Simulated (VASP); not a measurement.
**Hf: single point with revPBE+D3(BJ)**

The system is Hf.

```
CELL_PARAMETERS angstrom
3.16638 0.00000 0.00000
-1.58319 2.74217 0.00000
0.00000 0.00000 5.01131
ATOMIC_POSITIONS crystal
Hf 0.33333 0.66667 0.25000
Hf 0.66667 0.33333 0.75000
```

- Program: VASP 6.6.1
- Task: single point
- Functional: revPBE
- Dispersion: D3(BJ)
- Potentials or basis: VASP PAW PBE potentials, release 64 (Hf_pv)
- Cutoff: 500 eV
- k mesh: 15 × 15 × 8
- Occupations: gaussian, width 0.1 eV
- Spin: no spin polarisation

- Pressure: -0.5 GPa
- Band gap on the k mesh: zero (bands 10 and 11 overlap by 1.64 eV)
- Dispersion energy per atom: -0.810 eV

Stress tensor (GPa, compression positive):
```
-0.44  0.00  0.00
 0.00 -0.44  0.00
 0.00  0.00 -0.57
```

Levels at points of the mesh, in eV from the Fermi level:
```
           k point  band 6  band 7  band 8  band 9  band 10  band 11  band 12  band 13  band 14  band 15
(0.00, 0.00, 0.00)  -30.14   -7.49   -3.80    0.70     1.20     1.20     1.48     2.05     2.05     2.71
(0.00, 0.00, 0.50)  -30.21   -5.46   -5.46    0.13     0.13     1.09     1.09     1.09     1.09     4.95
```

Run time: 75 s on 1 thread of Intel Xeon 8481C (shared host), peak memory 0.22 GiB.

Caveat: the PAW data sets were made with another functional, which shifts forces and pressure a little; spin-orbit coupling is left out, which moves the levels of the heavy elements.
